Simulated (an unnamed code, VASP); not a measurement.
## H: VASP beside the unnamed code

File INCAR:

```
PREC     = Accurate       # precision mode
ENCUT    = 500            # plane-wave cutoff, eV
EDIFF    = 1E-6           # SCF threshold, eV
ISMEAR   = -1             # smearing method
SIGMA    = 0.01           # smearing width, eV
LREAL    = False          # projectors in reciprocal space
LASPH    = True           # aspherical terms in the spheres
NELM     = 200            # most SCF steps
ALGO     = Normal         # electronic algorithm
ISIF     = 2              # what is computed and relaxed
LWAVE    = False          # write WAVECAR
LCHARG   = False          # write CHGCAR
MAGMOM   = 0 0 0 0 0 0    # initial moments
LORBIT   = 11             # projections on sites
LSORBIT  = True           # spin-orbit coupling
GGA_COMPAT= False        
LORBMOM  = True         
GGA      = PE             # functional
NBANDS   = 14             # bands
```

File KPOINTS:

```
regular mesh
0
Gamma
  1 1 1
```

POSCAR

```
H
1.0
    9.0000000000      0.0000000000      0.0000000000
    0.0000000000      9.2000000000      0.0000000000
    0.0000000000      0.0000000000      9.8000000000
H
2
Direct
    0.5000000000      0.5000000000      0.4617225275
    0.5000000000      0.5000000000      0.5382774725
```

Input for the unnamed code:

```yaml
crystal:
  lattice:
    - [9.0, 0.0, 0.0]
    - [0.0, 9.2, 0.0]
    - [0.0, 0.0, 9.8]
  atoms:
    - { symbol: H, position: [0.5, 0.5, 0.4617225275] }
    - { symbol: H, position: [0.5, 0.5, 0.5382774725] }
kpoints:
  mp_grid: { grid: [1, 1, 1] }
scf:
  occupations: { method: fermi_dirac, width: 0.01 }
hamiltonian:
  xc: pbe
  pseudopotentials: { kind: paw_fr }
output:
  forces: true
  stress: true
  eigenvalues: true
magnetization:
  noncollinear: true
  spin_orbit: true
```

Alike in both runs: task single point; functional PBE; k mesh 1 × 1 × 1; occupations fermi-dirac, width 0.01 eV; non-collinear spin, spin-orbit coupling.

|  | VASP | unnamed code |
| --- | --- | --- |
| version | VASP 6.6.1 | unnamed code |
| potentials or method | VASP PAW PBE potentials, release 64 (H) | PAW with the unnamed code's default frozen-core files, fully relativistic files with spin-orbit coupling |
| plane-wave cutoff (eV) | 500 | 420 |
| valence electrons in the cell | 2 | 2 |

```tsv
	VASP	unnamed code	unnamed code less VASP
rms of the force components (eV/Å)	0.005	0.001	-0.0043
```

Atom by atom the forces differ by 0.005 eV/Å (rms over components).

Run times:

- unnamed code: 1.1 s of wall time on 4 threads of an Arm Neoverse V1, started by `dft run input.yaml --threads 4 --pin off --max-ram 10240MiB --backend cpu --events-out ev --progress --plain --runs-dir out`.

Each time is that of a single run on a shared host, so it is rough. A time includes anything else that the run computed. The unnamed code was a development build. These times show the scale of the cost.
